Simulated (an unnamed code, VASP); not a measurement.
# GaN: VASP beside the unnamed code

The input POSCAR:

```
GaN
1.0
    3.1830969044      0.0000000000      0.0000000000
   -1.5915484522      2.7566427819      0.0000000000
    0.0000000000      0.0000000000      5.1835829281
Ga N
2 2
Direct
    0.6666666667      0.3333333333      0.4991072758
    0.3333333333      0.6666666667      0.9991072758
    0.6666666667      0.3333333333      0.8758927242
    0.3333333333      0.6666666667      0.3758927242
```

INCAR.step1

```
PREC = Accurate
ENCUT = 520
ISMEAR = 0
SIGMA = 0.02
LREAL = F
LASPH = T
NELM = 80
NBANDS = 26
GGA = PE
ALGO = Normal
EDIFF = 1E-4
LWAVE = T
LCHARG = F
```

File INCAR.step2:

```
PREC = Accurate
ENCUT = 520
EDIFF = 1E-6
ISMEAR = 0
SIGMA = 0.02
LREAL = F
LASPH = T
NELM = 80
ALGO = Normal
ISIF = 2
LWAVE = F
LCHARG = F
METAGGA = R2SCAN
LMIXTAU = T
NBANDS = 26
ISTART = 1
```

Contents of KPOINTS:

```
regular mesh
0
Gamma
  12 12 6
```

Input for the unnamed code:

```yaml
crystal:
  lattice:
    - [3.1830969044, 0.0, 0.0]
    - [-1.5915484522, 2.7566427819, 0.0]
    - [0.0, 0.0, 5.1835829281]
  atoms:
    - { symbol: Ga, position: [0.6666666667, 0.3333333333, 0.4991072758] }
    - { symbol: Ga, position: [0.3333333333, 0.6666666667, 0.9991072758] }
    - { symbol: "N", position: [0.6666666667, 0.3333333333, 0.8758927242] }
    - { symbol: "N", position: [0.3333333333, 0.6666666667, 0.3758927242] }
basis:
  ecutwfc: 500
kpoints:
  mp_grid: { grid: [12, 12, 6] }
hamiltonian:
  xc: r2scan
scf:
  occupations: { method: gaussian, width: 0.02 }
output:
  forces: true
  stress: true
  eigenvalues: true
```

Alike in both runs: task single point; functional r2SCAN; k mesh 12 × 12 × 6; occupations gaussian, width 0.02 eV; no spin polarisation.

```csv
,VASP,unnamed code
version,VASP 6.6.1,unnamed code
potentials or method,"VASP PAW PBE potentials, release 64 (Ga_d, N)","scalar-relativistic, plane waves, PAW"
plane-wave cutoff (eV),520,500
valence electrons in the cell,36,36
```

VASP gave:

| Property | Result |
| --- | --- |
| gap on the k mesh at the Fermi level (eV) | 2.34 |
| least direct gap on the mesh (eV) | 2.34 |
| pressure (GPa) | 1.1 |
| traceless stress, the component that is largest in VASP (GPa) | -0.09 |
| rms of the force components (eV/Å) | 0.003 |

**Question.** What did the unnamed code give for the same quantities?

**Answer.** gap on the k mesh at the Fermi level (eV): 2.35; least direct gap on the mesh (eV): 2.35; pressure (GPa): 0.0; traceless stress, the component that is largest in VASP (GPa): 0.00; rms of the force components (eV/Å): 0.000.

VASP's potentials were made for PBE, not for r2SCAN. Atom by atom the forces differ by 0.003 eV/Å (rms over components). The functional is the same, so the differences come from potentials, cutoffs and numerics.

Cost of the runs:

- unnamed code: 19 s of wall time on 1 thread of an Intel Xeon Platinum 8375C (Ice Lake), started by `dft run input.yaml --threads 1 --pin off --max-ram 2560MiB --backend cpu --events-out ev --progress --plain --runs-dir out`.

Each time is that of a single run on a host shared with other jobs, which can slow it. A time includes anything else that the run computed. The unnamed code was a development build. These times show the scale of the cost.
